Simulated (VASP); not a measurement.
# Al2Au (Fm-3m) in VASP: single point with LDA

Aim: the single point of Al2Au with LDA.

Program: VASP 6.6.1. These are calculated values, not measurements. Logs are shortened: lines on timing, memory, paths and dates and some standing lists are left out, and cuts for length are marked.

**1. The cell of the first run**

It takes space group Fm-3m (No. 225, cubic). The conventional cell has a = 5.956 Å, b = 5.956 Å, c = 5.956 Å, α = 90.00°, β = 90.00°, γ = 90.00°. Al (site symmetry -43m) has 4 Au at 2.58 Å and 6 Al at 2.98 Å within 3.4 Å. Within 3.4 Å of Au (site symmetry m-3m) lie 8 Al at 2.58 Å.

**2. Single point, LDA**

Contents of POSCAR:

```
Al2Au
1.0
    0.0000000000      2.9780658596      2.9780658596
    2.9780658596      0.0000000000      2.9780658596
    2.9780658596      2.9780658596      0.0000000000
Al Au
2 1
Direct
    0.2500000000      0.2500000000      0.2500000000
    0.7500000000      0.7500000000      0.7500000000
    0.0000000000      0.0000000000      0.0000000000
```

Contents of INCAR.step1:

```
ALGO     = Normal         # electronic algorithm
EDIFF    = 1E-6           # SCF threshold, eV
ENCUT    = 400            # plane-wave cutoff, eV
GGA_COMPAT= False        
ISIF     = 2              # what is computed and relaxed
ISMEAR   = 0              # smearing method
LASPH    = True           # aspherical terms in the spheres
LCHARG   = True           # write CHGCAR
LMAXMIX  = 4              # l up to which the mixer works
LORBIT   = 11             # projections on sites
LREAL    = False          # projectors in reciprocal space
LWAVE    = False          # write WAVECAR
NBANDS   = 16             # bands
NEDOS    = 2001           # points of the DOS
NELM     = 120            # most SCF steps
PREC     = Accurate       # precision mode
SIGMA    = 0.1            # smearing width, eV
```

Contents of KPOINTS.step1:

```
k-points
0
Gamma
  12 12 12
```

Contents of INCAR.step2:

```
ALGO     = Normal         # electronic algorithm
EDIFF    = 1E-6           # SCF threshold, eV
ENCUT    = 400            # plane-wave cutoff, eV
GGA_COMPAT= False        
ICHARG   = 11             # starting density
ISIF     = 2              # what is computed and relaxed
ISMEAR   = -5             # smearing method
LASPH    = True           # aspherical terms in the spheres
LCHARG   = False          # write CHGCAR
LMAXMIX  = 4              # l up to which the mixer works
LORBIT   = 11             # projections on sites
LREAL    = False          # projectors in reciprocal space
LWAVE    = False          # write WAVECAR
NBANDS   = 16             # bands
NEDOS    = 2001           # points of the DOS
NELM     = 120            # most SCF steps
PREC     = Accurate       # precision mode
SIGMA    = 0.1            # smearing width, eV
```

Contents of KPOINTS.step2:

```
k-points
0
Gamma
  18 18 18
```

Potentials or basis: VASP PAW LDA potentials, release 64 (Al, Au).

Run with:

```sh
$ cat potpaw_LDA.64/Al/POTCAR potpaw_LDA.64/Au/POTCAR > POTCAR
$ cp INCAR.step1 INCAR
$ cp KPOINTS.step1 KPOINTS
$ mpirun -np 1 vasp_std > vasp.out
$ cp INCAR.step2 INCAR
$ cp KPOINTS.step2 KPOINTS
$ mpirun -np 1 vasp_std > vasp.out
```

OUTCAR:

```text
EDIFF = 1E-6
   ENCUT = 400
   ICHARG = 11
   ISIF = 2
   ISMEAR = -5
   LASPH = True
   LORBIT = 11
   LREAL = False
   NELM = 120
   PREC = Accurate

 ion  position               nearest neighbor table
   1  0.250  0.250  0.250-   3 2.58   3 2.58   3 2.58   3 2.58   2 2.98   2 2.98   2 2.98   2 2.98
                             2 2.98   2 2.98
   2  0.750  0.750  0.750-   3 2.58   3 2.58   3 2.58   3 2.58   1 2.98   1 2.98   1 2.98   1 2.98
                             1 2.98   1 2.98
   3  0.000  0.000  0.000-   2 2.58   2 2.58   2 2.58   1 2.58   2 2.58   1 2.58   1 2.58   1 2.58

  LATTYP: Found a face centered cubic cell.
 ALAT       =     5.9561317192

  Lattice vectors:

 A1 = (   0.0000000000,   2.9780658596,   2.9780658596)
 A2 = (   2.9780658596,   0.0000000000,   2.9780658596)
 A3 = (   2.9780658596,   2.9780658596,   0.0000000000)

Analysis of symmetry for initial positions (statically):
=====================================================================
 Subroutine PRICEL returns:
 Original cell was already a primitive cell.

 Routine SETGRP: Setting up the symmetry group for a
 face centered cubic supercell.

 Subroutine GETGRP returns: Found 48 space group operations
 (whereof 48 operations were pure point group operations)
 out of a pool of 48 trial point group operations.

The static configuration has the point symmetry O_h .

Analysis of symmetry for dynamics (positions and initial velocities):
=====================================================================
 Subroutine PRICEL returns:
 Original cell was already a primitive cell.

 Routine SETGRP: Setting up the symmetry group for a
 face centered cubic supercell.

 Subroutine GETGRP returns: Found 48 space group operations
 (whereof 48 operations were pure point group operations)
 out of a pool of 48 trial point group operations.

The dynamic configuration has the point symmetry O_h .

 Subroutine INISYM returns: Found 48 space group operations
 (whereof 48 operations are pure point group operations),
 and found     1 'primitive' translations

----------------------------------------------------------------------------------------

                                     Primitive cell

  volume of cell :      52.8242

  direct lattice vectors                    reciprocal lattice vectors
     0.000000000  2.978065860  2.978065860    -0.167894205  0.167894205  0.167894205
     2.978065860  0.000000000  2.978065860     0.167894205 -0.167894205  0.167894205
     2.978065860  2.978065860  0.000000000     0.167894205  0.167894205 -0.167894205

  length of vectors
     4.211621128  4.211621128  4.211621128     0.290801293  0.290801293  0.290801293

  position of ions in fractional coordinates (direct lattice)
     0.250000000  0.250000000  0.250000000
     0.750000000  0.750000000  0.750000000
     0.000000000  0.000000000  0.000000000

  ion indices of the primitive-cell ions
   primitive index   ion index
                 1           1
                 2           2
                 3           3

----------------------------------------------------------------------------------------

 KPOINTS: k-points

Automatic generation of k-mesh.
 Grid dimensions read from file:
 generate k-points for:   18   18   18

 Generating k-lattice:

  Cartesian coordinates                     Fractional coordinates (reciprocal lattice)
    -0.009327456  0.009327456  0.009327456     0.055555556  0.000000000  0.000000000
     0.009327456 -0.009327456  0.009327456     0.000000000  0.055555556  0.000000000
     0.009327456  0.009327456 -0.009327456     0.000000000  0.000000000  0.055555556

  Length of vectors
     0.016155627  0.016155627  0.016155627

  Shift w.r.t. Gamma in fractional coordinates (k-lattice)
     0.000000000  0.000000000  0.000000000

 TETIRR: Found    806 inequivalent tetrahedra from    34992

 Subroutine IBZKPT returns following result:
 ===========================================

 Found    195 irreducible k-points:

 Following reciprocal coordinates:
            Coordinates               Weight
  0.000000  0.000000  0.000000      1.000000
  0.055556  0.000000  0.000000      8.000000
  0.111111  0.000000  0.000000      8.000000
  0.166667  0.000000  0.000000      8.000000
  0.222222  0.000000  0.000000      8.000000
  0.277778  0.000000  0.000000      8.000000
[... 16 lines left out ...]
 -0.277778  0.055556  0.000000     24.000000
 -0.222222  0.055556  0.000000     24.000000
 [... further k-points ...]
   k-points           NKPTS =    195   k-points in BZ     NKDIM =    195   number of bands    NBANDS=     16
   number of dos      NEDOS =   2001   number of ions     NIONS =      3
   total plane-waves  NPLWV =  21952
   dimension x,y,z NGX =    28 NGY =   28 NGZ =   28
   dimension x,y,z NGXF=    56 NGYF=   56 NGZF=   56
   ions per type =               2   1
   NGX,Y,Z   is equivalent  to a cutoff of  11.05, 11.05, 11.05 a.u.
   NGXF,Y,Z  is equivalent  to a cutoff of  22.10, 22.10, 22.10 a.u.
 SYSTEM =  unknown system
   PREC   = accura    normal or accurate (medium, high low for compatibility)
   ISTART =      0    job   : 0-new  1-cont  2-samecut
   ICHARG =     11    charge: 1-file 2-atom 10-const
   ISPIN  =      1    spin polarized calculation?
   LNONCOLLINEAR =      F non collinear calculations
   LSORBIT =      F    spin-orbit coupling
   LASPH  =      T    aspherical Exc in radial PAW
   ENCUT  =  400.0 eV  29.40 Ry    5.42 a.u.   6.87  6.87  6.87*2*pi/ulx,y,z
   NELM   =    120;   NELMIN=  2; NELMDL=  0     # of ELM steps
   EDIFF  = 0.1E-05   stopping-criterion for ELM
   LREAL  =      F    real-space projection
   EDIFFG = 0.1E-04   stopping-criterion for IOM
   NSW    =      0    number of steps for IOM
   IBRION =     -1    ionic relax: 0-MD 1-quasi-New 2-CG
   NFREE  =      0    steps in history (QN), initial steepest desc. (CG)
   ISIF   =      2    stress and relaxation
   ISYM   =      2    0-nonsym 1-usesym 2-fastsym
   POTIM  = 0.5000    time-step for ionic-motion
   TEBEG  =    0.0;   TEEND  =   0.0 temperature during run
   PSTRESS=    0.0 pullay stress
   NELECT =      17.0000    total number of electrons
   NUPDOWN=      -1.0000    fix difference up-down
   EMIN   =  10.00;   EMAX   =-10.00  energy-range for DOS
   EFERMI =   0.00;   METHOD = LEGACY
   ISMEAR =    -5;   SIGMA  =   0.10  broadening in eV -4-tet -1-fermi 0-gaus
   EFERMI_NEDOS =   21; number of points for ismear=-14 and -15
   IALGO  =     38    algorithm
   IMIX   =      4    mixing-type and parameters
     AMIX     =   0.40;   BMIX     =  1.00
     AMIX_MAG =   1.60;   BMIX_MAG =  1.00
  volume/ion in A,a.u.               =      17.61       118.83
  Fermi-wavevector in a.u.,A,eV,Ry     =   1.121881  2.120048 17.124527  1.258617
  Thomas-Fermi vector in A             =   2.258538
   LORBIT       =     11    0 simple, 1 ext, 2 COOP (PROOUT), +10 PAW based schemes
   GGA     = CA    functional components
   LHFCALC =     F    Hartree Fock is set to
   AEXX    =    0.0000 exact exchange contribution
   IVDW    =     0    specifies the selected vdW correction
   LEPSILON=     F    determine dielectric tensor
   LRPA    =     F    only Hartree local field effects (RPA)
 non-spin polarized calculation
 Fermi weights with tetrahedron method with Bloechl corrections
  energy-cutoff  :      400.00
  volume of cell :       52.82
 maximum number of plane-waves:       982

 number of electron      16.9999995 magnetization

 Free energy of the ion-electron system (eV)
  ---------------------------------------------------
  ext. energy  EPLUGINS =         0.00000000
  ---------------------------------------------------
  free energy    TOTEN  =       -14.28982903 eV

  energy without entropy =      -14.28982903  energy(sigma->0) =      -14.28982903

 E-fermi :   7.8553     XC(G=0): -10.8115

 val. band max:        7.8660582747   @ k =  -0.3889   0.1667   0.0000
 cond. band min:       7.7935181611   @ k =   0.2222   0.2222   0.0000
 fundamental gap:     -0.0725401136
 Fermi energy:         7.8552881364

 k-point     1 :       0.0000    0.0000    0.0000
  band No.  band energies     occupation
      1      -2.8525      2.00000
      2       1.1044      2.00000
      3       1.1044      2.00000
      4       1.1044      2.00000
      5       2.0946      2.00000
      6       2.0946      2.00000
[... 8 lines left out ...]
     15      13.6146      0.00000
     16      13.6146      0.00000

 k-point     2 :       0.0556    0.0000    0.0000
  band No.  band energies     occupation
      1      -2.8112      2.00000
      2       1.0906      2.00000
      3       1.1152      2.00000
      4       1.1152      2.00000
      5       2.0921      2.00000
      6       2.0921      2.00000
[... 8 lines left out ...]
     15      13.4947      0.00000
     16      13.5249      0.00000

 k-point     3 :       0.1111    0.0000    0.0000
  band No.  band energies     occupation
      1      -2.6882      2.00000
      2       1.0521      2.00000
      3       1.1456      2.00000
      4       1.1456      2.00000
      5       2.0861      2.00000
      6       2.0861      2.00000
[... 8 lines left out ...]
     15      13.2676      0.00000
     16      13.3031      0.00000

 k-point     4 :       0.1667    0.0000    0.0000
  band No.  band energies     occupation
      1      -2.4868      2.00000
      2       0.9977      2.00000
      3       1.1903      2.00000
      4       1.1903      2.00000
      5       2.0816      2.00000
      6       2.0816      2.00000
[... 8 lines left out ...]
     15      13.3718      0.00000
     16      13.6189      0.00000
[... 324 lines left out ...]
 k-point    22 :      -0.3333    0.0556    0.0000
  band No.  band energies     occupation
      1      -1.3540      2.00000
      2       0.8920      2.00000
      3       1.3392      2.00000
      4       1.3445      2.00000
      5       2.1024      2.00000
      6       2.1891      2.00000
[... 8 lines left out ...]
     15      15.1156      0.00000
     16      16.5592      0.00000

 k-point    23 :      -0.2778    0.0556    0.0000
  band No.  band energies     occupation
      1      -1.7244      2.00000
      2       0.8762      2.00000
      3       1.3105      2.00000
      4       1.3126      2.00000
      5       2.0637      2.00000
      6       2.1571      2.00000
[... 8 lines left out ...]
     15      14.4109      0.00000
     16      15.8801      0.00000

 k-point    24 :      -0.2222    0.0556    0.0000
  band No.  band energies     occupation
      1      -2.0723      2.00000
      2       0.9086      2.00000
      3       1.2668      2.00000
      4       1.2708      2.00000
      5       2.0445      2.00000
      6       2.1309      2.00000
[... 8 lines left out ...]
     15      13.8080      0.00000
     16      15.1977      0.00000

 [... further k-points ...]

------------------------ aborting loop because EDIFF is reached ----------------------------------------

  FORCE on cell =-STRESS in cart. coord.  units (eV):
  Direction    XX          YY          ZZ          XY          YZ          ZX
  --------------------------------------------------------------------------------------
  -------------------------------------------------------------------------------------
  Total        0.0659125      0.0659125      0.0659125     -0.0000000     -0.0000000      0.0000000
  in kB        1.9991515      1.9991515      1.9991515     -0.0000000     -0.0000000      0.0000000
  external PRESSURE =       1.9991515 kB  Pullay stress =       0.0000000 kB

 VOLUME and BASIS-vectors are now :
 -----------------------------------------------------------------------------
  energy-cutoff  :      400.00
  volume of cell :       52.82
      direct lattice vectors                 reciprocal lattice vectors
     0.000000000  2.978065860  2.978065860    -0.167894205  0.167894205  0.167894205
     2.978065860  0.000000000  2.978065860     0.167894205 -0.167894205  0.167894205
     2.978065860  2.978065860  0.000000000     0.167894205  0.167894205 -0.167894205

 POSITION                                       TOTAL-FORCE (eV/Angst)
 -----------------------------------------------------------------------------------
      1.48903      1.48903      1.48903         0.000000      0.000000      0.000000
      4.46710      4.46710      4.46710        -0.000000     -0.000000     -0.000000
      0.00000      0.00000      0.00000         0.000000      0.000000      0.000000
 -----------------------------------------------------------------------------------
    total drift:                               -0.000000     -0.000000      0.000000

  FREE ENERGIE OF THE ION-ELECTRON SYSTEM (eV)
  ---------------------------------------------------
  free  energy   TOTEN  =       -14.2898290282 eV

  energy  without entropy=      -14.2898290282  energy(sigma->0) =      -14.28982903

 total charge

# of ion       s       p       d       tot
------------------------------------------
    1        0.403   0.373   0.000   0.776
    2        0.403   0.373   0.000   0.776
    3        0.770   0.721   8.556  10.046
--------------------------------------------------
tot          1.575   1.467   8.556  11.598
```

Wall time 2.3 min (1 thread of Intel Xeon 8481C, shared host); peak memory 0.21 GiB.

What came out:

```yaml
Valence_electrons_inside_the_program's_atomic_spheres: Al 0.78; Au 10.05
```

Levels at points of the mesh, in eV from the Fermi level:
```tsv
k point	band 5	band 6	band 7	band 8	band 9	band 10	band 11	band 12	band 13	band 14
(0.00, 0.00, 0.00)	-5.76	-5.76	2.27	2.96	2.96	2.96	4.01	4.01	4.01	5.76
(0.50, 0.00, 0.00)	-5.64	-5.64	-5.57	0.35	0.35	3.27	3.70	3.89	3.89	8.90
(0.50, 0.50, 0.00)	-5.92	-5.44	-5.12	-2.15	-2.15	1.35	2.10	7.69	9.90	9.90
```

Caveat: spin-orbit coupling is left out, which moves the levels of the heavy elements.
